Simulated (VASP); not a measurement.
GdIn, 2 atoms in the cell. Symmetry: Pm-3m, No. 221, cubic system. Conventional cell: a = 3.830 Å, b = 3.830 Å, c = 3.830 Å, α = 90.00°, β = 90.00°, γ = 90.00°. Within 4.4 Å of Gd (site symmetry m-3m) lie 8 In at 3.32 Å and 6 Gd at 3.83 Å. In (site symmetry m-3m) has 8 Gd at 3.32 Å and 6 In at 3.83 Å within 4.4 Å. 

```yaml
Program: VASP 6.6.1
Task: single point
Functional: LDA
Potentials_or_basis: VASP PAW PBE potentials, release 64 (Gd, In_d)
Cutoff: 690 eV
k_mesh: 10 × 10 × 10
Occupations: fermi-dirac, width 0.03 eV
Spin: no spin polarisation
Dipole_correction: no
Second_try: not_converged
Further_INCAR_settings: ALGO = All; EDIFF = 1e-06; NBANDS = 22
```

Potentials or basis: VASP PAW PBE potentials, release 64 (Gd, In_d).

Launch:

```console
$ cat potpaw_PBE.64/Gd/POTCAR potpaw_PBE.64/In_d/POTCAR > POTCAR
$ mpirun -np 4 vasp_std > vasp.out
```

Hardware: 4 MPI ranks on AMD EPYC 7R43 64-Core Processor (Zen 3), with other jobs on the host.

Task: Estimate the wall time of this run.

Result: Wall time 120 s on 4 MPI ranks on AMD EPYC 7R43 64-Core Processor (Zen 3), on a shared host, peak memory 0.33 GiB a rank. Counts: scf iterations 44, k points 56.
